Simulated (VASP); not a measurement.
Write the native input for VASP 6.6.1 that does the following.

| Item | Value |
| --- | --- |
| Task | single point |
| Functional | BLYP |
| Potentials or basis | VASP PAW PBE potentials, release 64 (Ru_pv, K_sv, N) |
| Cutoff | 600 eV |
| k mesh | 5 × 5 × 3 |
| Occupations | fermi-dirac, width 0.05 eV |
| Spin | no spin polarisation |
| Dipole correction | no |
| Further INCAR settings | ALGO = Normal; EDIFF = 1e-06; NBANDS = 21 |

The structure of KRuN lies in POSCAR:

```
KRuN
1.0
    2.8411024619     -1.6455321026      0.0000000000
    2.8411024619      1.6455321026      0.0000000000
   -1.8915224924      0.0000000000      5.6028914484
Ru K N
1 1 1
Direct
    0.4229420000      0.4229420000      0.5454880000
    0.9277120000      0.9277120000      0.0591830000
    0.7313450000      0.7313450000      0.4683280000
```

These files were run (other wordings do the same):

INCAR

```
PREC     = Accurate       # precision mode
ENCUT    = 600            # plane-wave cutoff, eV
EDIFF    = 1E-6           # SCF threshold, eV
ISMEAR   = -1             # smearing method
SIGMA    = 0.05           # smearing width, eV
LREAL    = False          # projectors in reciprocal space
LASPH    = True           # aspherical terms in the spheres
NELM     = 120            # most SCF steps
ALGO     = Normal         # electronic algorithm
ISIF     = 2              # what is computed and relaxed
LWAVE    = False          # write WAVECAR
LCHARG   = False          # write CHGCAR
GGA      = B5             # functional
ALDAX    = 1.0          
AGGAX    = 1.0          
AGGAC    = 1.0          
ALDAC    = 0.0          
NBANDS   = 21             # bands
GGA_COMPAT= False
```

KPOINTS

```
Automatic mesh
0
Gamma
  5 5 3
```

Potentials or basis: VASP PAW PBE potentials, release 64 (Ru_pv, K_sv, N).

Run with:

```sh
$ cat potpaw_PBE.64/Ru_pv/POTCAR potpaw_PBE.64/K_sv/POTCAR potpaw_PBE.64/N/POTCAR > POTCAR
$ mpirun -np 1 vasp_std > vasp.out
```

It gave:

```yaml
Pressure: 3.9 GPa
Largest_force: 0.160 eV/Å
Band_gap_on_the_k_mesh: 0.71 eV (least direct gap 0.96 eV)
```

Caveat: the k points lie up to 0.45 Å⁻¹ apart; the PAW data sets were made with another functional, which shifts forces and pressure a little.

It took 52 s on 1 thread of Intel(R) Xeon(R) Processor (Emerald Rapids) (shared host), peak memory 0.2 GiB.
